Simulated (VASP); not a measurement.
# Lu (P6_3/mmc) in VASP: a series of runs

The runs below take Lu through electric field gradients, with LDA, PBEsol.

Everything below comes from runs of VASP 6.6.1. Logs are shortened: lines on timing, memory, paths and dates and some standing lists are left out, and cuts for length are marked.

**1. The cell of the first run**

Symmetry: P6_3/mmc, No. 194, hexagonal system. The conventional cell has a = 3.518 Å, b = 3.518 Å, c = 5.446 Å, α = 90.00°, β = 90.00°, γ = 120.00°. Lu (site symmetry -6m2) has 12 Lu at 3.40 to 3.52 Å within 4.5 Å.

**2. Electric field gradients, LDA**

File INCAR:

```
PREC     = Accurate       # precision mode
ENCUT    = 520            # plane-wave cutoff, eV
EDIFF    = 1E-8           # SCF threshold, eV
ISMEAR   = -1             # smearing method
SIGMA    = 0.03           # smearing width, eV
LREAL    = F              # projectors in reciprocal space
LASPH    = T              # aspherical terms in the spheres
NELM     = 80             # most SCF steps
ALGO     = Normal         # electronic algorithm
ISIF     = 2              # what is computed and relaxed
LWAVE    = F              # write WAVECAR
LCHARG   = F              # write CHGCAR
GGA      = CA             # functional
LEFG     = T            
NBANDS   = 32             # bands
```

File KPOINTS:

```
Automatic mesh
0
Gamma
  12 12 7
```

File POSCAR:

```
Lu
1.0
    3.5180521701      0.0000000000      0.0000000000
   -1.7590260851      3.0467225512      0.0000000000
    0.0000000000      0.0000000000      5.4460843400
Lu
2
Direct
    0.3333333333      0.6666666667      0.2500000000
    0.6666666667      0.3333333333      0.7500000000
```

Potentials or basis: VASP PAW PBE potentials, release 64 (Lu).

Launch:

```sh
$ cat potpaw_PBE.64/Lu/POTCAR > POTCAR
$ mpirun -np 1 vasp_std > vasp.out
```

OUTCAR:

```text
PREC = Accurate
   ENCUT = 520
   EDIFF = 1E-8
   ISMEAR = -1
   LREAL = F
   LASPH = T
   NELM = 80
   ISIF = 2
   GGA = CA

 ion  position               nearest neighbor table
   1  0.333  0.667  0.250-   2 3.40   2 3.40   2 3.40   2 3.40   2 3.40   2 3.40
   2  0.667  0.333  0.750-   1 3.40   1 3.40   1 3.40   1 3.40   1 3.40   1 3.40

  LATTYP: Found a hexagonal cell.
 ALAT       =     3.5180521701
 C/A-ratio  =     1.5480396756

  Lattice vectors:

 A1 = (   3.5180521701,   0.0000000000,   0.0000000000)
 A2 = (  -1.7590260851,   3.0467225512,   0.0000000000)
 A3 = (   0.0000000000,   0.0000000000,   5.4460843400)

Analysis of symmetry for initial positions (statically):
=====================================================================
 Subroutine PRICEL returns:
 Original cell was already a primitive cell.

 Routine SETGRP: Setting up the symmetry group for a
 hexagonal supercell.

 Subroutine GETGRP returns: Found 24 space group operations
 (whereof 12 operations were pure point group operations)
 out of a pool of 24 trial point group operations.

The static configuration has the point symmetry D_3d.
 The point group associated with its full space group is D_6h.

Analysis of symmetry for dynamics (positions and initial velocities):
=====================================================================
 Subroutine PRICEL returns:
 Original cell was already a primitive cell.

 Routine SETGRP: Setting up the symmetry group for a
 hexagonal supercell.

 Subroutine GETGRP returns: Found 24 space group operations
 (whereof 12 operations were pure point group operations)
 out of a pool of 24 trial point group operations.

The dynamic configuration has the point symmetry D_3d.
 The point group associated with its full space group is D_6h.

 Subroutine INISYM returns: Found 24 space group operations
 (whereof 12 operations are pure point group operations),
 and found     1 'primitive' translations

----------------------------------------------------------------------------------------

                                     Primitive cell

  volume of cell :      58.3740

  direct lattice vectors                    reciprocal lattice vectors
     3.518052170  0.000000000  0.000000000     0.284248201  0.164110775  0.000000000
    -1.759026085  3.046722551  0.000000000     0.000000000  0.328221551  0.000000000
     0.000000000  0.000000000  5.446084340     0.000000000  0.000000000  0.183618163

  length of vectors
     3.518052170  3.518052170  5.446084340     0.328221551  0.328221551  0.183618163

  position of ions in fractional coordinates (direct lattice)
     0.333333333  0.666666667  0.250000000
     0.666666667  0.333333333  0.750000000

  ion indices of the primitive-cell ions
   primitive index   ion index
                 1           1
                 2           2

----------------------------------------------------------------------------------------

 KPOINTS: Automatic mesh

Automatic generation of k-mesh.
 Grid dimensions read from file:
 generate k-points for:   12   12    7

 Generating k-lattice:

  Cartesian coordinates                     Fractional coordinates (reciprocal lattice)
     0.023687350  0.013675898  0.000000000     0.083333333  0.000000000  0.000000000
     0.000000000  0.027351796  0.000000000     0.000000000  0.083333333  0.000000000
     0.000000000  0.000000000  0.026231166     0.000000000  0.000000000  0.142857143

  Length of vectors
     0.027351796  0.027351796  0.026231166

  Shift w.r.t. Gamma in fractional coordinates (k-lattice)
     0.000000000  0.000000000  0.000000000

 Subroutine IBZKPT returns following result:
 ===========================================

 Found     76 irreducible k-points:

 Following reciprocal coordinates:
            Coordinates               Weight
  0.000000  0.000000  0.000000      1.000000
  0.083333  0.000000  0.000000      6.000000
  0.166667  0.000000  0.000000      6.000000
  0.250000  0.000000  0.000000      6.000000
  0.333333  0.000000  0.000000      6.000000
  0.416667 -0.000000  0.000000      6.000000
[... 16 lines left out ...]
  0.250000  0.000000  0.142857     12.000000
  0.333333  0.000000  0.142857     12.000000
 [... further k-points ...]
   k-points           NKPTS =     76   k-points in BZ     NKDIM =     76   number of bands    NBANDS=     32
   number of dos      NEDOS =    301   number of ions     NIONS =      2
   total plane-waves  NPLWV =  32928
   dimension x,y,z NGX =    28 NGY =   28 NGZ =   42
   dimension x,y,z NGXF=    56 NGYF=   56 NGZF=   84
   ions per type =               2
   NGX,Y,Z   is equivalent  to a cutoff of  13.23, 13.23, 12.82 a.u.
   NGXF,Y,Z  is equivalent  to a cutoff of  26.46, 26.46, 25.64 a.u.
 SYSTEM =  unknown system
   PREC   = accura    normal or accurate (medium, high low for compatibility)
   ISTART =      0    job   : 0-new  1-cont  2-samecut
   ICHARG =      2    charge: 1-file 2-atom 10-const
   ISPIN  =      1    spin polarized calculation?
   LNONCOLLINEAR =      F non collinear calculations
   LSORBIT =      F    spin-orbit coupling
   LASPH  =      T    aspherical Exc in radial PAW
   ENCUT  =  520.0 eV  38.22 Ry    6.18 a.u.   6.54  6.54 10.13*2*pi/ulx,y,z
   NELM   =     80;   NELMIN=  2; NELMDL= -5     # of ELM steps
   EDIFF  = 0.1E-07   stopping-criterion for ELM
   LREAL  =      F    real-space projection
   EDIFFG = 0.1E-06   stopping-criterion for IOM
   NSW    =      0    number of steps for IOM
   IBRION =     -1    ionic relax: 0-MD 1-quasi-New 2-CG
   NFREE  =      0    steps in history (QN), initial steepest desc. (CG)
   ISIF   =      2    stress and relaxation
   ISYM   =      2    0-nonsym 1-usesym 2-fastsym
   POTIM  = 0.5000    time-step for ionic-motion
   TEBEG  =    0.0;   TEEND  =   0.0 temperature during run
   PSTRESS=    0.0 pullay stress
   NELECT =      50.0000    total number of electrons
   NUPDOWN=      -1.0000    fix difference up-down
   EMIN   =  10.00;   EMAX   =-10.00  energy-range for DOS
   EFERMI =   0.00;   METHOD = LEGACY
   ISMEAR =    -1;   SIGMA  =   0.03  broadening in eV -4-tet -1-fermi 0-gaus
   EFERMI_NEDOS =   21; number of points for ismear=-14 and -15
   IALGO  =     38    algorithm
   IMIX   =      4    mixing-type and parameters
     AMIX     =   0.40;   BMIX     =  1.00
     AMIX_MAG =   1.60;   BMIX_MAG =  1.00
  volume/ion in A,a.u.               =      29.19       196.96
  Fermi-wavevector in a.u.,A,eV,Ry     =   1.554742  2.938036 32.888309  2.417223
  Thomas-Fermi vector in A             =   2.658784
   LORBIT       =      0    0 simple, 1 ext, 2 COOP (PROOUT), +10 PAW based schemes
   GGA     = CA    functional components
   LHFCALC =     F    Hartree Fock is set to
   AEXX    =    0.0000 exact exchange contribution
   IVDW    =     0    specifies the selected vdW correction
   LEPSILON=     F    determine dielectric tensor
   LRPA    =     F    only Hartree local field effects (RPA)
 non-spin polarized calculation
  energy-cutoff  :      520.00
  volume of cell :       58.37
 maximum number of plane-waves:      1622
 NGX is ok and might be reduce to    28

 number of electron      49.9999995 magnetization

 Free energy of the ion-electron system (eV)
  ---------------------------------------------------
  ext. energy  EPLUGINS =         0.00000000
  ---------------------------------------------------
  free energy    TOTEN  =       -10.28760148 eV

  energy without entropy =      -10.27645843  energy(sigma->0) =      -10.28202995

 E-fermi :   1.9231     XC(G=0): -10.9648

 val. band max:        1.9073556490   @ k =   0.4167  -0.0000   0.4286
 cond. band min:       1.9358634453   @ k =   0.3333   0.1667   0.4286
 fundamental gap:      0.0285077963
 Fermi energy:         1.9230931178

 k-point     1 :       0.0000    0.0000    0.0000
  band No.  band energies     occupation
      1     -54.0086      2.00000
      2     -53.9702      2.00000
      3     -25.1505      2.00000
      4     -24.7202      2.00000
      5     -24.7202      2.00000
      6     -24.6295      2.00000
[... 24 lines left out ...]
     31       5.1592      0.00000
     32       5.1592      0.00000

 k-point     2 :       0.0833    0.0000    0.0000
  band No.  band energies     occupation
      1     -54.0069      2.00000
      2     -53.9698      2.00000
      3     -25.1392      2.00000
      4     -24.7417      2.00000
      5     -24.7279      2.00000
      6     -24.6525      2.00000
[... 24 lines left out ...]
     31       4.9371      0.00000
     32       4.9956      0.00000

 k-point     3 :       0.1667    0.0000    0.0000
  band No.  band energies     occupation
      1     -54.0024      2.00000
      2     -53.9686      2.00000
      3     -25.1068      2.00000
      4     -24.8008      2.00000
      5     -24.7482      2.00000
      6     -24.7140      2.00000
[... 24 lines left out ...]
     31       5.2373      0.00000
     32       5.2979      0.00000

 k-point     4 :       0.2500    0.0000    0.0000
  band No.  band energies     occupation
      1     -53.9958      2.00000
      2     -53.9673      2.00000
      3     -25.0577      2.00000
      4     -24.8819      2.00000
      5     -24.7950      2.00000
      6     -24.7748      2.00000
[... 24 lines left out ...]
     31       5.8121      0.00000
     32       5.9780      0.00000

 k-point     5 :       0.3333    0.0000    0.0000
  band No.  band energies     occupation
      1     -53.9886      2.00000
      2     -53.9666      2.00000
      3     -24.9995      2.00000
      4     -24.9634      2.00000
      5     -24.8729      2.00000
      6     -24.8005      2.00000
[... 584 lines left out ...]
     31       5.3308      0.00000
     32       5.3782      0.00000

 k-point    22 :       0.1667    0.0000    0.1429
  band No.  band energies     occupation
      1     -54.0007      2.00000
      2     -53.9703      2.00000
      3     -25.0877      2.00000
      4     -24.7925      2.00000
      5     -24.7429      2.00000
      6     -24.7321      2.00000
[... 24 lines left out ...]
     31       5.3608      0.00000
     32       5.4935      0.00000

 k-point    23 :       0.2500    0.0000    0.1429
  band No.  band energies     occupation
      1     -53.9944      2.00000
      2     -53.9687      2.00000
      3     -25.0519      2.00000
      4     -24.8657      2.00000
      5     -24.8137      2.00000
      6     -24.7688      2.00000
[... 24 lines left out ...]
     31       5.9053      0.00000
     32       5.9342      0.00000

 k-point    24 :       0.3333    0.0000    0.1429
  band No.  band energies     occupation
      1     -53.9875      2.00000
      2     -53.9677      2.00000
      3     -25.0323      2.00000
      4     -24.9218      2.00000
      5     -24.8844      2.00000
      6     -24.7939      2.00000
[... 24 lines left out ...]
     31       6.5224      0.00000
     32       6.7179      0.00000

 [... further k-points ...]

------------------------ aborting loop because EDIFF is reached ----------------------------------------

  FORCE on cell =-STRESS in cart. coord.  units (eV):
  Direction    XX          YY          ZZ          XY          YZ          ZX
  --------------------------------------------------------------------------------------
  -------------------------------------------------------------------------------------
  Total       -1.8384888     -1.8384888     -1.8298375      0.0000000      0.0000000      0.0000000
  in kB      -50.4605553    -50.4605553    -50.2231046      0.0000000      0.0000000      0.0000000
  external PRESSURE =     -50.3814050 kB  Pullay stress =       0.0000000 kB

 VOLUME and BASIS-vectors are now :
 -----------------------------------------------------------------------------
  energy-cutoff  :      520.00
  volume of cell :       58.37
      direct lattice vectors                 reciprocal lattice vectors
     3.518052170  0.000000000  0.000000000     0.284248201  0.164110775  0.000000000
    -1.759026085  3.046722551  0.000000000     0.000000000  0.328221551  0.000000000
     0.000000000  0.000000000  5.446084340     0.000000000  0.000000000  0.183618163

 POSITION                                       TOTAL-FORCE (eV/Angst)
 -----------------------------------------------------------------------------------
     -0.00000      2.03115      1.36152         0.000000     -0.000000      0.000000
      1.75903      1.01557      4.08456        -0.000000      0.000000      0.000000
 -----------------------------------------------------------------------------------
    total drift:                                0.000000     -0.000000      0.000000

  FREE ENERGIE OF THE ION-ELECTRON SYSTEM (eV)
  ---------------------------------------------------
  free  energy   TOTEN  =       -10.2876014794 eV

  energy  without entropy=      -10.2764584251  energy(sigma->0) =      -10.28202995

 Electric field gradients (V/A^2)
---------------------------------------------------------------------
 ion       V_xx      V_yy      V_zz      V_xy      V_xz      V_yz
---------------------------------------------------------------------
   1     -38.316   -38.316    76.632     0.000    -0.000     0.000
   2     -38.316   -38.316    76.632     0.000     0.000    -0.000
---------------------------------------------------------------------

 Electric field gradients after diagonalization (V/A^2)
 (convention: |V_zz| > |V_xx| > |V_yy|)
----------------------------------------------------------------------
 ion       V_xx      V_yy      V_zz     asymmetry (V_yy - V_xx)/ V_zz
----------------------------------------------------------------------
   1     -38.316   -38.316    76.632       0.000
   2     -38.316   -38.316    76.632       0.000
----------------------------------------------------------------------

           NMR quadrupolar parameters

 Cq : quadrupolar parameter    Cq=e*Q*V_zz/h
 eta: asymmetry parameters     (V_yy - V_xx)/ V_zz
 Q  : nuclear electric quadrupole moment in mb (millibarn)
----------------------------------------------------------------------
 ion       Cq(MHz)       eta       Q (mb)
----------------------------------------------------------------------
   1       0.185       0.000       1.000
   2       0.185       0.000       1.000
----------------------------------------------------------------------
```

Wall time 1.9 min (1 thread of Intel Xeon Platinum 8259CL at 2.50GHz (Skylake/Cascade Lake), shared host); peak memory 0.24 GiB.

Results:

| Property | Result |
| --- | --- |
| Free energy | -10.2876 eV |
| Pressure | -5.0 GPa |
| Band gap on the k mesh | zero (bands 25 and 26 overlap by 1.61 eV) |
| Largest electric field gradient by atom | Lu +76.6 V/Å² |

Electric field gradients, principal values (V/Å²):
```
atom    least   middle  greatest (by size)
1 Lu  -38.316  -38.316              76.632
2 Lu  -38.316  -38.316              76.632
```

Caveat: the cell stands under tension; without QUAD_EFG the Cq values of the log hold for a quadrupole moment of 1 mb, not for the nuclei; the PAW data sets were made with another functional, which shifts forces and pressure a little; spin-orbit coupling is left out, which moves the levels of the heavy elements.

(Continued in part 2 of 2.)

The gap in the log of VASP goes by the Fermi energy; the results here count the filled bands.